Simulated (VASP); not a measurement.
A run of VASP 6.6.1 is set up as follows.

File INCAR:

```
SYSTEM = Si2BiTe5
ALGO     = Normal         ! electronic algorithm
EDIFF    = 1E-7           ! SCF threshold, eV
EDIFFG   = -0.08          ! ionic threshold
ENCUT    = 500            ! plane-wave cutoff, eV
GGA      = PE             ! functional
GGA_COMPAT= .FALSE.      
IBRION   = 2              ! ionic algorithm
ISIF     = 3              ! what is computed and relaxed
ISMEAR   = 0              ! smearing method
LASPH    = .TRUE.         ! aspherical terms in the spheres
LCHARG   = .FALSE.        ! write CHGCAR
LREAL    = .FALSE.        ! projectors in reciprocal space
LWAVE    = .FALSE.        ! write WAVECAR
NELM     = 120            ! most SCF steps
NELMIN   = 4            
NSW      = 36             ! ionic steps
PREC     = Accurate       ! precision mode
SIGMA    = 0.2            ! smearing width, eV
```

File KPOINTS:

```
k-points
0
G
  3 3 2
  0 0 0
```

The input POSCAR:

```
Si2BiTe5
1.0
    5.5003085400      0.0000000000      0.0000000000
    0.0000000000      5.5003085400      0.0000000000
    0.0000000000      0.0000000000      9.0582144200
Si Bi Te
2 1 5
Direct
    0.0000000000      0.5000000000      0.0000000000
    0.5000000000      0.0000000000      0.0000000000
    0.5000000000      0.5000000000      0.0000000000
    0.0000000000      0.0000000000      0.0000000000
    0.2424054100      0.2424054100      0.5000000000
    0.7575945900      0.7575945900      0.5000000000
    0.7575945900      0.2424054100      0.5000000000
    0.2424054100      0.7575945900      0.5000000000
```

Potentials or basis: VASP PAW PBE potentials, release 64 (Si, Bi_d, Te).

Launch:

```sh
$ cat potpaw_PBE.64/Si/POTCAR potpaw_PBE.64/Bi_d/POTCAR potpaw_PBE.64/Te/POTCAR > POTCAR
$ mpirun -np 1 vasp_std > vasp.out
```

What does it give for the space group after relaxing (to 0.1 Å)?

P4/mmm (No. 123).

Estimate the band gap on the k mesh.

zero (an odd number of electrons rules out a gap without spin polarisation).

Forces on the atoms (eV/Å):
```
Si   0.000  0.000  0.000
Si   0.000  0.000  0.000
Bi   0.000  0.000  0.000
Te   0.000  0.000  0.000
Te   0.015  0.015  0.000
Te  -0.015 -0.015  0.000
Te  -0.015  0.015  0.000
Te   0.015 -0.015  0.000
```

Caveat: the k points lie up to 0.36 Å⁻¹ apart in the final cell, too coarse for converged energies and pressures of a metal; spin-orbit coupling is left out, which moves the levels of the heavy elements; an odd number of electrons without spin polarisation forces a metal; a magnetic or distorted state may lie lower.

Cost: the PBE cell relaxation behind this (8 atoms in its input) needed 5.6 min of wall time on one MPI rank of Intel Xeon 8259CL. The host was shared with other jobs, which can slow a run.
